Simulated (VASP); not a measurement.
# Zr (P6_3/mmc) in VASP: single point with LDA

Aim: the single point of Zr with LDA.

Everything below comes from runs of VASP 6.6.1. Logs are shortened: lines on timing, memory, paths and dates and some standing lists are left out, and cuts for length are marked.

## 1. The cell of the first run

It takes space group P6_3/mmc (No. 194, hexagonal). Conventional cell: a = 3.143 Å, b = 3.143 Å, c = 5.092 Å, α = 90.00°, β = 90.00°, γ = 120.00°. Zr (site symmetry -6m2) has 12 Zr at 3.13 to 3.14 Å within 4.1 Å.

## 2. Single point, LDA

File POSCAR:

```
Zr
1.0
    3.1427544455      0.0000000000      0.0000000000
   -1.5713772227      2.7217051876      0.0000000000
    0.0000000000      0.0000000000      5.0916417688
Zr
2
Direct
    0.3333333333      0.6666666667      0.2500000000
    0.6666666667      0.3333333333      0.7500000000
```

File INCAR.step1:

```
PREC     = Accurate       # precision mode
ENCUT    = 400            # plane-wave cutoff, eV
EDIFF    = 1E-6           # SCF threshold, eV
ISMEAR   = 0              # smearing method
SIGMA    = 0.1            # smearing width, eV
LREAL    = F              # projectors in reciprocal space
LASPH    = T              # aspherical terms in the spheres
NELM     = 120            # most SCF steps
ALGO     = Normal         # electronic algorithm
ISIF     = 2              # what is computed and relaxed
LWAVE    = F              # write WAVECAR
LCHARG   = T              # write CHGCAR
LMAXMIX  = 4              # l up to which the mixer works
GGA      = CA             # functional
NBANDS   = 19             # bands
GGA_COMPAT= F            
NEDOS    = 2001           # points of the DOS
LORBIT   = 11             # projections on sites
```

File KPOINTS.step1:

```
Automatic mesh
0
Gamma
  15 15 8
```

File INCAR.step2:

```
PREC     = Accurate       # precision mode
ENCUT    = 400            # plane-wave cutoff, eV
EDIFF    = 1E-6           # SCF threshold, eV
ISMEAR   = -5             # smearing method
SIGMA    = 0.1            # smearing width, eV
LREAL    = F              # projectors in reciprocal space
LASPH    = T              # aspherical terms in the spheres
NELM     = 120            # most SCF steps
ALGO     = Normal         # electronic algorithm
ISIF     = 2              # what is computed and relaxed
LWAVE    = F              # write WAVECAR
LCHARG   = F              # write CHGCAR
LMAXMIX  = 4              # l up to which the mixer works
GGA      = CA             # functional
LORBIT   = 11             # projections on sites
NEDOS    = 1001           # points of the DOS
ICHARG   = 11             # starting density
GGA_COMPAT= F
```

File KPOINTS.step2:

```
Automatic mesh
0
Gamma
  23 23 12
```

Potentials or basis: VASP PAW LDA potentials, release 64 (Zr_sv).

Launch:

```
$ cat potpaw_LDA.64/Zr_sv/POTCAR > POTCAR
$ cp INCAR.step1 INCAR
$ cp KPOINTS.step1 KPOINTS
$ mpirun -np 1 vasp_std > vasp.out
$ cp INCAR.step2 INCAR
$ cp KPOINTS.step2 KPOINTS
$ mpirun -np 1 vasp_std > vasp.out
```

OUTCAR:

```text
PREC = Accurate
   ENCUT = 400
   EDIFF = 1E-6
   ISMEAR = -5
   LREAL = F
   LASPH = T
   NELM = 120
   ISIF = 2
   GGA = CA
   LORBIT = 11
   ICHARG = 11

 ion  position               nearest neighbor table
   1  0.333  0.667  0.250-   2 3.13   2 3.13   2 3.13   2 3.13   2 3.13   2 3.13
   2  0.667  0.333  0.750-   1 3.13   1 3.13   1 3.13   1 3.13   1 3.13   1 3.13

  LATTYP: Found a hexagonal cell.
 ALAT       =     3.1427544455
 C/A-ratio  =     1.6201207753

  Lattice vectors:

 A1 = (   3.1427544455,   0.0000000000,   0.0000000000)
 A2 = (  -1.5713772227,   2.7217051876,   0.0000000000)
 A3 = (   0.0000000000,   0.0000000000,   5.0916417688)

Analysis of symmetry for initial positions (statically):
=====================================================================
 Subroutine PRICEL returns:
 Original cell was already a primitive cell.

 Routine SETGRP: Setting up the symmetry group for a
 hexagonal supercell.

 Subroutine GETGRP returns: Found 24 space group operations
 (whereof 12 operations were pure point group operations)
 out of a pool of 24 trial point group operations.

The static configuration has the point symmetry D_3d.
 The point group associated with its full space group is D_6h.

Analysis of symmetry for dynamics (positions and initial velocities):
=====================================================================
 Subroutine PRICEL returns:
 Original cell was already a primitive cell.

 Routine SETGRP: Setting up the symmetry group for a
 hexagonal supercell.

 Subroutine GETGRP returns: Found 24 space group operations
 (whereof 12 operations were pure point group operations)
 out of a pool of 24 trial point group operations.

The dynamic configuration has the point symmetry D_3d.
 The point group associated with its full space group is D_6h.

 Subroutine INISYM returns: Found 24 space group operations
 (whereof 12 operations are pure point group operations),
 and found     1 'primitive' translations

----------------------------------------------------------------------------------------

                                     Primitive cell

  volume of cell :      43.5521

  direct lattice vectors                    reciprocal lattice vectors
     3.142754446  0.000000000  0.000000000     0.318192216  0.183708361  0.000000000
[... 91 lines left out ...]
   NSW    =      0    number of steps for IOM
   IBRION =     -1    ionic relax: 0-MD 1-quasi-New 2-CG
   NFREE  =      0    steps in history (QN), initial steepest desc. (CG)
   ISIF   =      2    stress and relaxation
   ISYM   =      2    0-nonsym 1-usesym 2-fastsym
   POTIM  = 0.5000    time-step for ionic-motion
   TEBEG  =    0.0;   TEEND  =   0.0 temperature during run
   PSTRESS=    0.0 pullay stress
   NELECT =      24.0000    total number of electrons
   NUPDOWN=      -1.0000    fix difference up-down
   EMIN   =  10.00;   EMAX   =-10.00  energy-range for DOS
   EFERMI =   0.00;   METHOD = LEGACY
   ISMEAR =    -5;   SIGMA  =   0.10  broadening in eV -4-tet -1-fermi 0-gaus
   EFERMI_NEDOS =   21; number of points for ismear=-14 and -15
   IALGO  =     38    algorithm
   IMIX   =      4    mixing-type and parameters
     AMIX     =   0.40;   BMIX     =  1.00
     AMIX_MAG =   1.60;   BMIX_MAG =  1.00
  volume/ion in A,a.u.               =      21.78       146.95
  Fermi-wavevector in a.u.,A,eV,Ry     =   1.342174  2.536341 24.509954  1.801431
  Thomas-Fermi vector in A             =   2.470349
   LORBIT       =     11    0 simple, 1 ext, 2 COOP (PROOUT), +10 PAW based schemes
   GGA     = CA    functional components
   LHFCALC =     F    Hartree Fock is set to
   AEXX    =    0.0000 exact exchange contribution
   IVDW    =     0    specifies the selected vdW correction
   LEPSILON=     F    determine dielectric tensor
   LRPA    =     F    only Hartree local field effects (RPA)
 non-spin polarized calculation
 Fermi weights with tetrahedron method with Bloechl corrections
  energy-cutoff  :      400.00
  volume of cell :       43.55
 maximum number of plane-waves:       808
 NGX is ok and might be reduce to    24

 number of electron      24.0000000 magnetization

 Free energy of the ion-electron system (eV)
  ---------------------------------------------------
  ext. energy  EPLUGINS =         0.00000000
  ---------------------------------------------------
  free energy    TOTEN  =       -18.58131619 eV

  energy without entropy =      -18.58131619  energy(sigma->0) =      -18.58131619

 E-fermi :   9.5827     XC(G=0): -11.6018

 val. band max:        9.6003924536   @ k =   0.4783   0.0000   0.0000
 cond. band min:       9.5219113868   @ k =   0.2174   0.2174   0.5000
 fundamental gap:     -0.0784810669
 Fermi energy:         9.5826930068

 k-point     1 :       0.0000    0.0000    0.0000
  band No.  band energies     occupation
      1     -38.8772      2.00000
      2     -38.6813      2.00000
      3     -17.6616      2.00000
      4     -16.5755      2.00000
      5     -16.5755      2.00000
      6     -16.4373      2.00000
[... 433 lines left out ...]
      3     -17.5773      2.00000
      4     -16.7562      2.00000
      5     -16.6793      2.00000
      6     -16.5739      2.00000
[... 8 lines left out ...]
     15      11.1078      0.00000
     16      11.1374      0.00000

 [... further k-points ...]

------------------------ aborting loop because EDIFF is reached ----------------------------------------

  FORCE on cell =-STRESS in cart. coord.  units (eV):
  Direction    XX          YY          ZZ          XY          YZ          ZX
  --------------------------------------------------------------------------------------
  -------------------------------------------------------------------------------------
  Total       -0.0528001     -0.0528001     -0.0443236     -0.0000000     -0.0000000     -0.0000000
  in kB       -1.9423878     -1.9423878     -1.6305565     -0.0000000     -0.0000000     -0.0000000
  external PRESSURE =      -1.8384440 kB  Pullay stress =       0.0000000 kB

 VOLUME and BASIS-vectors are now :
 -----------------------------------------------------------------------------
  energy-cutoff  :      400.00
  volume of cell :       43.55
      direct lattice vectors                 reciprocal lattice vectors
     3.142754446  0.000000000  0.000000000     0.318192216  0.183708361  0.000000000
    -1.571377223  2.721705188  0.000000000     0.000000000  0.367416723  0.000000000
     0.000000000  0.000000000  5.091641769     0.000000000  0.000000000  0.196400306

 POSITION                                       TOTAL-FORCE (eV/Angst)
 -----------------------------------------------------------------------------------
     -0.00000      1.81447      1.27291         0.000000      0.000000      0.000000
      1.57138      0.90724      3.81873         0.000000      0.000000      0.000000
 -----------------------------------------------------------------------------------
    total drift:                               -0.000000      0.000000     -0.000000

  FREE ENERGIE OF THE ION-ELECTRON SYSTEM (eV)
  ---------------------------------------------------
  free  energy   TOTEN  =       -18.5813161921 eV

  energy  without entropy=      -18.5813161921  energy(sigma->0) =      -18.58131619

 total charge

# of ion       s       p       d       tot
------------------------------------------
    1        2.248   5.959   1.721   9.929
    2        2.248   5.959   1.721   9.929
--------------------------------------------------
tot          4.497  11.918   3.442  19.857
```

It took 2.4 min on 1 thread of Intel Xeon (Emerald Rapids), shared host; peak memory 0.27 GiB.

What came out:

* Valence electrons inside the program's atomic spheres: Zr 9.93
